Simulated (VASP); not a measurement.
# MgS (Immm) in VASP: a series of runs, part 3 of 3

VASP 6.6.1. The steps go on from the part before.

### 4 Single point, PBEsol

INCAR reads:

```
SYSTEM = MgS
PREC = Accurate ; ENCUT = 600
EDIFF = 1E-6 ; ISMEAR = 0
SIGMA = 0.01 ; LREAL = .FALSE.
LASPH = .TRUE. ; NELM = 120
ALGO = Normal ; ISIF = 2
LWAVE = .FALSE. ; LCHARG = .TRUE.
GGA = PS ; LELF = .TRUE.
LVHAR = .TRUE. ; NBANDS = 11
GGA_COMPAT = .FALSE.
```

KPOINTS reads:

```
Automatic mesh
0
G
  6 6 6
  0 0 0
```

POSCAR reads:

```
MgS
1.0
    0.0157281128      2.6014950436      2.5858117486
    2.6014950436      0.0157281128      2.5858117486
    2.6172231564      2.6172231564      0.0000000000
Mg S
1 1
Direct
    0.0000000000      0.0000000000      0.0000000000
    0.5000000000      0.5000000000      0.5000000000
```

Potentials or basis: VASP PAW PBE potentials, release 64 (Mg, S).

On the command line:

```bash
> cat potpaw_PBE.64/Mg/POTCAR potpaw_PBE.64/S/POTCAR > POTCAR
> mpirun -np 1 vasp_std > vasp.out
```

OUTCAR:

```text
SYSTEM = MgS
   PREC = Accurate
   ENCUT = 600
   EDIFF = 1E-6
   ISMEAR = 0
   LREAL = .FALSE.
   LASPH = .TRUE.
   NELM = 120
   ISIF = 2
   GGA = PS

 ion  position               nearest neighbor table
   1  0.000  0.000  0.000-   2 2.59   2 2.59   2 2.60   2 2.60   2 2.60   2 2.60
   2  0.500  0.500  0.500-   1 2.59   1 2.59   1 2.60   1 2.60   1 2.60   1 2.60

  LATTYP: Found a body centered orthorhombic cell.
 ALAT       =     3.6568266627
 B/A-ratio  =     1.0121651434
 C/A-ratio  =     1.4142380742

  Lattice vectors:

 A1 = (   2.6014950436,   0.0157281128,  -2.5858117486)
 A2 = (  -2.6014950436,  -0.0157281128,  -2.5858117486)
 A3 = (   0.0157281128,   2.6014950436,   2.5858117486)

Analysis of symmetry for initial positions (statically):
=====================================================================
 Subroutine PRICEL returns:
 Original cell was already a primitive cell.

 Routine SETGRP: Setting up the symmetry group for a
 body centered orthorhombic supercell.

 Subroutine GETGRP returns: Found  8 space group operations
 (whereof  8 operations were pure point group operations)
 out of a pool of  8 trial point group operations.

The static configuration has the point symmetry D_2h.
[... 166 lines left out ...]
 fundamental gap:      2.6234968947
 Fermi energy:         3.8615960760

 k-point     1 :       0.0000    0.0000    0.0000
  band No.  band energies     occupation
      1      -8.9851      2.00000
      2       3.6889      2.00000
      3       3.7158      2.00000
      4       3.7983      2.00000
      5       7.3724      0.00000
      6      11.4597      0.00000
      7      11.6270      0.00000
      8      11.6648      0.00000
      9      14.0099      0.00000
     10      14.0924      0.00000
     11      16.0396      0.00000
[... 309 lines left out ...]
 k-point    24 :       0.5000    0.5000    0.1667
  band No.  band energies     occupation
      1      -7.3657      2.00000
      2      -0.2803      2.00000
      3       1.3082      2.00000
      4       2.2990      2.00000
      5       7.3895      0.00000
      6       9.1448      0.00000
      7      13.7045      0.00000
      8      14.0146      0.00000
      9      16.5063      0.00000
     10      18.4702      0.00000
     11      19.7074      0.00000

 [... further k-points ...]
[... 5 lines left out ...]
  --------------------------------------------------------------------------------------
  -------------------------------------------------------------------------------------
  Total       -0.1830934     -0.1830934     -0.0425508     -0.1411003      0.0000000      0.0000000
  in kB       -8.3815869     -8.3815869     -1.9478766     -6.4592395      0.0000000      0.0000000
  external PRESSURE =      -6.2370168 kB  Pullay stress =       0.0000000 kB

 VOLUME and BASIS-vectors are now :
 -----------------------------------------------------------------------------
  energy-cutoff  :      600.00
  volume of cell :       35.00
      direct lattice vectors                 reciprocal lattice vectors
     0.015728113  2.601495044  2.585811749    -0.193366229  0.193366229  0.193362877
     2.601495044  0.015728113  2.585811749     0.193366229 -0.193366229  0.193362877
     2.617223156  2.617223156  0.000000000     0.191042173  0.191042173 -0.193362877

 POSITION                                       TOTAL-FORCE (eV/Angst)
 -----------------------------------------------------------------------------------
      0.00000      0.00000      0.00000         0.000000      0.000000      0.000000
      2.61722      2.61722      2.58581        -0.000000     -0.000000     -0.000000
 -----------------------------------------------------------------------------------
    total drift:                               -0.000000     -0.000000      0.000000

  FREE ENERGIE OF THE ION-ELECTRON SYSTEM (eV)
  ---------------------------------------------------
  free  energy   TOTEN  =        -9.0708598084 eV

  energy  without entropy=       -9.0708598084  energy(sigma->0) =       -9.07085981
```

stdout:

```text
POSCAR found type information on POSCAR MgS
 POSCAR found :  2 types and       2 ions
 scaLAPACK will be used
 -----------------------------------------------------------------------------
|                                                                             |
|                                                                             |
|     You enforced a specific xc type in the INCAR file but a different       |
|     I HOPE YOU KNOW WHAT YOU ARE DOING!                                     |
|                                                                             |
 -----------------------------------------------------------------------------

 LDA part: xc-table for (Slater+PW92), standard interpolation
 POSCAR, INCAR and KPOINTS ok, starting setup
 FFT: planning ... GRIDC
 FFT: planning ... GRID_SOFT
 FFT: planning ... GRID
 WAVECAR not read
 entering main loop
```

Run time: 14 s. Hardware: 1 thread of Intel Xeon (Emerald Rapids), shared host; peak memory 0.18 GiB.

What came out:

```yaml
Free_energy: -9.0709 eV
Pressure: -0.6 GPa
Band_gap_on_the_k_mesh: 2.62 eV (least direct gap 3.57 eV)
```

Caveat: the PAW data sets were made with another functional, which shifts forces and pressure a little. A k mesh can miss the band edges.

### 5 Single point, PBEsol (strained cell)

INCAR reads:

```
SYSTEM = MgS
  PREC = Accurate
  ENCUT = 600
  EDIFF = 1E-6
  ISMEAR = 0
  SIGMA = 0.02
  LREAL = .False.
  LASPH = .True.
  NELM = 120
  ALGO = Normal
  ISIF = 2
  LWAVE = .False.
  LCHARG = .False.
  GGA = PS
  NBANDS = 11
  GGA_COMPAT = .False.
```

KPOINTS reads:

```
Automatic mesh
0
Gamma
  6 6 6
  0 0 0
```

POSCAR reads:

```
MgS
1.0
    0.0156017139      2.6016214425      2.5860900143
    2.6016214425      0.0156017139      2.5860900143
    2.6172231564      2.6172231564      0.0000000000
Mg S
1 1
Direct
    0.0000000000      0.0000000000      0.0000000000
    0.5000000000      0.5000000000      0.5000000000
```

Potentials or basis: VASP PAW PBE potentials, release 64 (Mg, S).

On the command line:

```bash
> cat potpaw_PBE.64/Mg/POTCAR potpaw_PBE.64/S/POTCAR > POTCAR
> mpirun -np 1 vasp_std > vasp.out
```

OUTCAR:

```text
SYSTEM = MgS
   PREC = Accurate
   ENCUT = 600
   EDIFF = 1E-6
   ISMEAR = 0
   LREAL = .False.
   LASPH = .True.
   NELM = 120
   ISIF = 2
   GGA = PS

 ion  position               nearest neighbor table
   1  0.000  0.000  0.000-   2 2.59   2 2.59   2 2.60   2 2.60   2 2.60   2 2.60
   2  0.500  0.500  0.500-   1 2.59   1 2.59   1 2.60   1 2.60   1 2.60   1 2.60

  LATTYP: Found a body centered orthorhombic cell.
 ALAT       =     3.6571841728
 B/A-ratio  =     1.0120661987
 C/A-ratio  =     1.4142519994

  Lattice vectors:

 A1 = (   2.6016214425,   0.0156017139,  -2.5860900143)
[... 517 lines left out ...]
      9      16.5025      0.00000
     10      18.4676      0.00000
     11      19.7042      0.00000

 [... further k-points ...]
[... 5 lines left out ...]
  --------------------------------------------------------------------------------------
  -------------------------------------------------------------------------------------
  Total       -0.1859503     -0.1859503     -0.0469190     -0.1399555      0.0000000      0.0000000
  in kB       -8.5106230     -8.5106230     -2.1473995     -6.4055202      0.0000000      0.0000000
  external PRESSURE =      -6.3895485 kB  Pullay stress =       0.0000000 kB

 VOLUME and BASIS-vectors are now :
 -----------------------------------------------------------------------------
  energy-cutoff  :      600.00
  volume of cell :       35.01
      direct lattice vectors                 reciprocal lattice vectors
     0.015601714  2.601621442  2.586090014    -0.193347326  0.193347326  0.193342071
     2.601621442  0.015601714  2.586090014     0.193347326 -0.193347326  0.193342071
     2.617223156  2.617223156  0.000000000     0.191042173  0.191042173 -0.193342071

 POSITION                                       TOTAL-FORCE (eV/Angst)
 -----------------------------------------------------------------------------------
      0.00000      0.00000      0.00000         0.000000      0.000000     -0.000000
      2.61722      2.61722      2.58609        -0.000000      0.000000      0.000000
 -----------------------------------------------------------------------------------
    total drift:                               -0.000000     -0.000000      0.000000

  FREE ENERGIE OF THE ION-ELECTRON SYSTEM (eV)
  ---------------------------------------------------
  free  energy   TOTEN  =        -9.0708520683 eV

  energy  without entropy=       -9.0708520683  energy(sigma->0) =       -9.07085207
```

stdout:

```text
POSCAR found type information on POSCAR MgS
 POSCAR found :  2 types and       2 ions
 scaLAPACK will be used
 -----------------------------------------------------------------------------
|                                                                             |
|                                                                             |
|     You enforced a specific xc type in the INCAR file but a different       |
|     I HOPE YOU KNOW WHAT YOU ARE DOING!                                     |
|                                                                             |
 -----------------------------------------------------------------------------

 LDA part: xc-table for (Slater+PW92), standard interpolation
 POSCAR, INCAR and KPOINTS ok, starting setup
 FFT: planning ... GRIDC
 FFT: planning ... GRID_SOFT
 FFT: planning ... GRID
 WAVECAR not read
 entering main loop
```

Run time: 26 s. Hardware: 1 thread of Intel Xeon (Emerald Rapids), shared host; peak memory 0.18 GiB.

Results:

```yaml
Free_energy: -9.0709 eV
Pressure: -0.6 GPa
Band_gap_on_the_k_mesh: 2.62 eV (least direct gap 3.57 eV)
```

Caveat: the cell differs from its parent crystal (strained cell); the PAW data sets were made with another functional, which shifts forces and pressure a little. A k mesh can miss the band edges.

### 6 Summary

| task | cell | cutoff (eV) | smearing | gap on the mesh (eV) | pressure (GPa) |
| --- | --- | --- | --- | --- | --- |
| single point | a = 3.667, b = 3.667, c = 3.701 Å, angles 59.7, 59.7, 59.8°, 2 atoms | 600 | gaussian 0.02 eV | 2.62 | -0.6 |
| relaxation of the atoms | atoms relaxed from a = 3.667, b = 3.667, c = 3.701 Å, angles 59.7, 59.7, 59.8°, 2 atoms | 520 | gaussian 0.02 eV | 2.62 | -0.6 |
| single point | a = 3.668, b = 3.668, c = 3.701 Å, angles 59.7, 59.7, 59.8°, 2 atoms | 600 | gaussian 0.01 eV | 2.62 | -0.6 |
| single point | a = 3.668, b = 3.668, c = 3.701 Å, angles 59.7, 59.7, 59.8°, 2 atoms | 600 | gaussian 0.02 eV | 2.62 | -0.6 |

Alike in all rows: level PBEsol; potentials or basis VASP PAW PBE potentials, release 64 (Mg, S); no spin polarisation; k mesh 6 × 6 × 6.

Caveats: the PAW data sets were made with another functional, which shifts forces and pressure a little.

Absolute energies hang on the potentials; compare differences alone.
